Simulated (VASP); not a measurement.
# TiH2 (I4/mmm) in VASP: notebook

Runs on TiH2. Level: PBEsol. Tasks: single point.

All numbers are computed with VASP 6.6.1; they aren't measurements. Logs are shortened: lines on timing, memory, paths and dates and some standing lists are left out, and cuts for length are marked.

## Step 1: The cell of the first run

Symmetry: I4/mmm, No. 139, tetragonal system. Conventional cell: a = 3.086 Å, b = 3.086 Å, c = 3.858 Å, α = 90.00°, β = 90.00°, γ = 90.00°. Within 2.4 Å of Ti (site symmetry 4/mmm) lie 8 H at 1.82 Å. Within 2.4 Å of H (site symmetry -4m2) lie 4 Ti at 1.82 Å and 6 H at 1.93 to 2.18 Å.

## Step 2: Single point, PBEsol (6.12 Å³/atom)

INCAR

```
PREC = Accurate
ENCUT = 520
EDIFF = 1E-6
ISMEAR = 0
SIGMA = 0.1
LREAL = False
LASPH = True
NELM = 100
ALGO = Normal
ISIF = 2
LWAVE = False
LCHARG = True
GGA = PS
LELF = True
LVHAR = True
NBANDS = 14
```

KPOINTS

```
regular mesh
0
Gamma
  18 18 18
```

POSCAR

```
TiH2
1.0
   -1.5431616246      1.5431616246      1.9288754020
    1.5431616246     -1.5431616246      1.9288754020
    1.5431616246      1.5431616246     -1.9288754020
Ti H
1 2
Direct
    0.0000000000      0.0000000000      0.0000000000
    0.7500000000      0.2500000000      0.5000000000
    0.2500000000      0.7500000000      0.5000000000
```

Potentials or basis: VASP PAW PBE potentials, release 64 (Ti_sv, H).

Run with:

```console
> cat potpaw_PBE.64/Ti_sv/POTCAR potpaw_PBE.64/H/POTCAR > POTCAR
> mpirun -np 1 vasp_std > vasp.out
```

OUTCAR:

```text
PREC = Accurate
   ENCUT = 520
   EDIFF = 1E-6
   ISMEAR = 0
   LREAL = False
   LASPH = True
   NELM = 100
   ISIF = 2
   GGA = PS

 ion  position               nearest neighbor table
   1  0.000  0.000  0.000-   2 1.82   3 1.82   2 1.82   3 1.82   2 1.82   3 1.82   2 1.82   3 1.82

   2  0.750  0.250  0.500-   1 1.82   1 1.82   1 1.82   1 1.82
   3  0.250  0.750  0.500-   1 1.82   1 1.82   1 1.82   1 1.82

  LATTYP: Found a body centered tetragonal cell.
 ALAT       =     3.0863232492
 C/A-ratio  =     1.2499503430

  Lattice vectors:

 A1 = (  -1.5431616246,   1.5431616246,   1.9288754020)
 A2 = (   1.5431616246,  -1.5431616246,   1.9288754020)
 A3 = (   1.5431616246,   1.5431616246,  -1.9288754020)

Analysis of symmetry for initial positions (statically):
=====================================================================
 Subroutine PRICEL returns:
 Original cell was already a primitive cell.

 Routine SETGRP: Setting up the symmetry group for a
 body centered tetragonal supercell.

 Subroutine GETGRP returns: Found 16 space group operations
 (whereof 16 operations were pure point group operations)
 out of a pool of 16 trial point group operations.

The static configuration has the point symmetry D_4h.

Analysis of symmetry for dynamics (positions and initial velocities):
=====================================================================
 Subroutine PRICEL returns:
 Original cell was already a primitive cell.

 Routine SETGRP: Setting up the symmetry group for a
 body centered tetragonal supercell.

 Subroutine GETGRP returns: Found 16 space group operations
 (whereof 16 operations were pure point group operations)
 out of a pool of 16 trial point group operations.

The dynamic configuration has the point symmetry D_4h.

 Subroutine INISYM returns: Found 16 space group operations
 (whereof 16 operations are pure point group operations),
 and found     1 'primitive' translations

----------------------------------------------------------------------------------------

                                     Primitive cell

  volume of cell :      18.3733

  direct lattice vectors                    reciprocal lattice vectors
    -1.543161625  1.543161625  1.928875402     0.000000000  0.324010131  0.259218402
     1.543161625 -1.543161625  1.928875402     0.324010131  0.000000000  0.259218402
     1.543161625  1.543161625 -1.928875402     0.324010131  0.324010131  0.000000000

  length of vectors
     2.912602945  2.912602945  2.912602945     0.414941857  0.414941857  0.458219521

  position of ions in fractional coordinates (direct lattice)
     0.000000000  0.000000000  0.000000000
     0.750000000  0.250000000  0.500000000
     0.250000000  0.750000000  0.500000000

  ion indices of the primitive-cell ions
   primitive index   ion index
                 1           1
                 2           2
                 3           3

----------------------------------------------------------------------------------------

 KPOINTS: regular mesh

Automatic generation of k-mesh.
 Grid dimensions read from file:
 generate k-points for:   18   18   18

 Generating k-lattice:

  Cartesian coordinates                     Fractional coordinates (reciprocal lattice)
     0.000000000  0.018000563  0.014401022     0.055555556 -0.000000000  0.000000000
     0.018000563  0.000000000  0.014401022    -0.000000000  0.055555556  0.000000000
     0.018000563  0.018000563  0.000000000     0.000000000  0.000000000  0.055555556

  Length of vectors
     0.023052325  0.023052325  0.025456640

  Shift w.r.t. Gamma in fractional coordinates (k-lattice)
     0.000000000  0.000000000  0.000000000

 Subroutine IBZKPT returns following result:
 ===========================================

 Found    480 irreducible k-points:

 Following reciprocal coordinates:
            Coordinates               Weight
  0.000000  0.000000  0.000000      1.000000
  0.055556 -0.000000  0.000000      8.000000
  0.111111 -0.000000  0.000000      8.000000
  0.166667  0.000000  0.000000      8.000000
  0.222222 -0.000000  0.000000      8.000000
  0.277778 -0.000000  0.000000      8.000000
[... 16 lines left out ...]
 -0.277778  0.055556 -0.000000     16.000000
 -0.222222  0.055556 -0.000000     16.000000
 [... further k-points ...]
   k-points           NKPTS =    480   k-points in BZ     NKDIM =    480   number of bands    NBANDS=     14
   number of dos      NEDOS =    301   number of ions     NIONS =      3
   total plane-waves  NPLWV =  13824
   dimension x,y,z NGX =    24 NGY =   24 NGZ =   24
   dimension x,y,z NGXF=    48 NGYF=   48 NGZF=   48
   ions per type =               1   2
   NGX,Y,Z   is equivalent  to a cutoff of  13.70, 13.70, 13.70 a.u.
   NGXF,Y,Z  is equivalent  to a cutoff of  27.40, 27.40, 27.40 a.u.
 SYSTEM =  unknown system
   PREC   = accura    normal or accurate (medium, high low for compatibility)
   ISTART =      0    job   : 0-new  1-cont  2-samecut
   ICHARG =      2    charge: 1-file 2-atom 10-const
   ISPIN  =      1    spin polarized calculation?
   LNONCOLLINEAR =      F non collinear calculations
   LSORBIT =      F    spin-orbit coupling
   LASPH  =      T    aspherical Exc in radial PAW
   ENCUT  =  520.0 eV  38.22 Ry    6.18 a.u.   5.42  5.42  5.42*2*pi/ulx,y,z
   NELM   =    100;   NELMIN=  2; NELMDL= -5     # of ELM steps
   EDIFF  = 0.1E-05   stopping-criterion for ELM
   LREAL  =      F    real-space projection
   EDIFFG = 0.1E-04   stopping-criterion for IOM
   NSW    =      0    number of steps for IOM
   IBRION =     -1    ionic relax: 0-MD 1-quasi-New 2-CG
   NFREE  =      0    steps in history (QN), initial steepest desc. (CG)
   ISIF   =      2    stress and relaxation
   ISYM   =      2    0-nonsym 1-usesym 2-fastsym
   POTIM  = 0.5000    time-step for ionic-motion
   TEBEG  =    0.0;   TEEND  =   0.0 temperature during run
   PSTRESS=    0.0 pullay stress
   NELECT =      14.0000    total number of electrons
   NUPDOWN=      -1.0000    fix difference up-down
   EMIN   =  10.00;   EMAX   =-10.00  energy-range for DOS
   EFERMI =   0.00;   METHOD = LEGACY
   ISMEAR =     0;   SIGMA  =   0.10  broadening in eV -4-tet -1-fermi 0-gaus
   EFERMI_NEDOS =   21; number of points for ismear=-14 and -15
   IALGO  =     38    algorithm
   IMIX   =      4    mixing-type and parameters
     AMIX     =   0.40;   BMIX     =  1.00
     AMIX_MAG =   1.60;   BMIX_MAG =  1.00
  volume/ion in A,a.u.               =       6.12        41.33
  Fermi-wavevector in a.u.,A,eV,Ry     =   1.495278  2.825665 30.420658  2.235855
  Thomas-Fermi vector in A             =   2.607443
   LORBIT       =      0    0 simple, 1 ext, 2 COOP (PROOUT), +10 PAW based schemes
   GGA     = PS    functional components
   LHFCALC =     F    Hartree Fock is set to
   AEXX    =    0.0000 exact exchange contribution
   IVDW    =     0    specifies the selected vdW correction
   LEPSILON=     F    determine dielectric tensor
   LRPA    =     F    only Hartree local field effects (RPA)
 non-spin polarized calculation
 Gauss-broadening in eV      SIGMA  =   0.10
  energy-cutoff  :      520.00
  volume of cell :       18.37
 maximum number of plane-waves:       511
 NGX is ok and might be reduce to    24

 number of electron      13.9999998 magnetization

 Free energy of the ion-electron system (eV)
  ---------------------------------------------------
  ext. energy  EPLUGINS =         0.00000000
  ---------------------------------------------------
  free energy    TOTEN  =       -16.46962311 eV

  energy without entropy =      -16.46633092  energy(sigma->0) =      -16.46797702

 E-fermi :   9.3454     XC(G=0): -12.5135

 val. band max:        9.3353037636   @ k =  -0.1667   0.5000   0.1111
 cond. band min:       9.3665598073   @ k =  -0.1111  -0.4444   0.1111
 fundamental gap:      0.0312560438
 Fermi energy:         9.3453607167

 k-point     1 :       0.0000    0.0000    0.0000
  band No.  band energies     occupation
      1     -47.3718      2.00000
      2     -23.4357      2.00000
      3     -23.4357      2.00000
      4     -23.3941      2.00000
      5      -1.9828      2.00000
      6       8.8809      2.00000
      7       8.8809      2.00000
      8       9.5509      0.00366
      9      10.4963      0.00000
     10      10.6415      0.00000
     11      11.6075      0.00000
     12      25.1793      0.00000
     13      25.6469      0.00000
     14      25.6469      0.00000

 k-point     2 :       0.0556   -0.0000    0.0000
  band No.  band energies     occupation
      1     -47.3682      2.00000
      2     -23.4522      2.00000
      3     -23.4399      2.00000
      4     -23.4016      2.00000
      5      -1.8914      2.00000
      6       8.3876      2.00000
      7       8.9156      2.00000
      8       9.3781      0.64287
      9      10.6279      0.00000
     10      11.2650      0.00000
     11      11.5744      0.00000
     12      24.0991      0.00000
     13      25.7367      0.00000
     14      26.4165      0.00000

 k-point     3 :       0.1111   -0.0000    0.0000
  band No.  band energies     occupation
      1     -47.3577      2.00000
      2     -23.5113      2.00000
      3     -23.4518      2.00000
      4     -23.4109      2.00000
      5      -1.6239      2.00000
      6       7.4314      2.00000
      7       8.9994      2.00000
      8       9.4423      0.17039
      9      10.6127      0.00000
     10      11.4831      0.00000
     11      12.4498      0.00000
     12      22.7738      0.00000
     13      25.9848      0.00000
     14      26.6354      0.00000

 k-point     4 :       0.1667    0.0000    0.0000
  band No.  band energies     occupation
      1     -47.3416      2.00000
      2     -23.6079      2.00000
      3     -23.4701      2.00000
      4     -23.4180      2.00000
      5      -1.2018      2.00000
      6       6.5066      2.00000
      7       9.0710      1.99990
      8       9.5980      0.00035
      9      10.6684      0.00000
     10      11.3776      0.00000
     11      13.6207      0.00000
     12      21.5023      0.00000
     13      25.8915      0.00000
     14      26.3276      0.00000

 k-point     5 :       0.2222   -0.0000    0.0000
  band No.  band energies     occupation
      1     -47.3218      2.00000
      2     -23.7261      2.00000
      3     -23.4924      2.00000
      4     -23.4249      2.00000
      5      -0.6628      2.00000
      6       5.7054      2.00000
      7       9.0621      1.99994
      8       9.7620      0.00000
      9      10.8728      0.00000
     10      11.3161      0.00000
     11      14.6329      0.00000
[... 276 lines left out ...]
 k-point    22 :      -0.3333    0.0556   -0.0000
  band No.  band energies     occupation
      1     -47.2864      2.00000
      2     -23.9225      2.00000
      3     -23.5332      2.00000
      4     -23.4478      2.00000
      5       0.3595      2.00000
      6       4.7665      2.00000
      7       8.8670      2.00000
      8       9.8532      0.00000
      9      11.2782      0.00000
     10      11.6686      0.00000
     11      15.6532      0.00000
     12      18.6959      0.00000
     13      23.3356      0.00000
     14      25.4909      0.00000

 k-point    23 :      -0.2778    0.0556   -0.0000
  band No.  band energies     occupation
      1     -47.3068      2.00000
      2     -23.8065      2.00000
      3     -23.5085      2.00000
      4     -23.4408      2.00000
      5      -0.2331      2.00000
      6       5.2678      2.00000
      7       9.0255      1.99999
      8       9.8427      0.00000
      9      10.8854      0.00000
     10      11.4794      0.00000
     11      15.2056      0.00000
     12      19.7057      0.00000
     13      23.7530      0.00000
     14      26.0006      0.00000

 k-point    24 :      -0.2222    0.0556   -0.0000
  band No.  band energies     occupation
      1     -47.3275      2.00000
      2     -23.6875      2.00000
      3     -23.4841      2.00000
      4     -23.4325      2.00000
      5      -0.8114      2.00000
      6       5.9249      2.00000
      7       9.1353      1.99703
      8       9.7661      0.00000
      9      10.5896      0.00000
     10      11.4142      0.00000
     11      14.3788      0.00000
     12      20.7606      0.00000
     13      24.5546      0.00000
     14      26.4254      0.00000

 [... further k-points ...]

------------------------ aborting loop because EDIFF is reached ----------------------------------------

  FORCE on cell =-STRESS in cart. coord.  units (eV):
  Direction    XX          YY          ZZ          XY          YZ          ZX
  --------------------------------------------------------------------------------------
  -------------------------------------------------------------------------------------
  Total        2.7701168      2.7701168      2.7683474      0.0000000      0.0000000      0.0000000
  in kB      241.5581386    241.5581386    241.4038395      0.0000000      0.0000000      0.0000000
  external PRESSURE =     241.5067056 kB  Pullay stress =       0.0000000 kB

 VOLUME and BASIS-vectors are now :
 -----------------------------------------------------------------------------
  energy-cutoff  :      520.00
  volume of cell :       18.37
      direct lattice vectors                 reciprocal lattice vectors
    -1.543161625  1.543161625  1.928875402     0.000000000  0.324010131  0.259218402
     1.543161625 -1.543161625  1.928875402     0.324010131  0.000000000  0.259218402
     1.543161625  1.543161625 -1.928875402     0.324010131  0.324010131  0.000000000

 POSITION                                       TOTAL-FORCE (eV/Angst)
 -----------------------------------------------------------------------------------
      0.00000      0.00000      0.00000         0.000000     -0.000000     -0.000000
     -0.00000      1.54316      0.96444         0.000000     -0.000000      0.000000
      1.54316     -0.00000      0.96444        -0.000000      0.000000     -0.000000
 -----------------------------------------------------------------------------------
    total drift:                                0.000000      0.000000      0.000000

  FREE ENERGIE OF THE ION-ELECTRON SYSTEM (eV)
  ---------------------------------------------------
  free  energy   TOTEN  =       -16.4696231132 eV

  energy  without entropy=      -16.4663309211  energy(sigma->0) =      -16.46797702
```

Run time: 49 s. Hardware: 1 thread of Intel Xeon Platinum 8559C (Emerald Rapids), shared host; peak memory 0.24 GiB.

What came out:

```
Free energy            : -16.4696 eV
Pressure               : 24.2 GPa
Band gap on the k mesh : zero (bands 7 and 8 overlap by 0.82 eV)
```

Caveat: the cell stands under pressure; the PAW data sets were made with another functional, which shifts forces and pressure a little.

[end of part 1 of 2]

The gap in the log of VASP goes by the Fermi energy; the results here count the filled bands.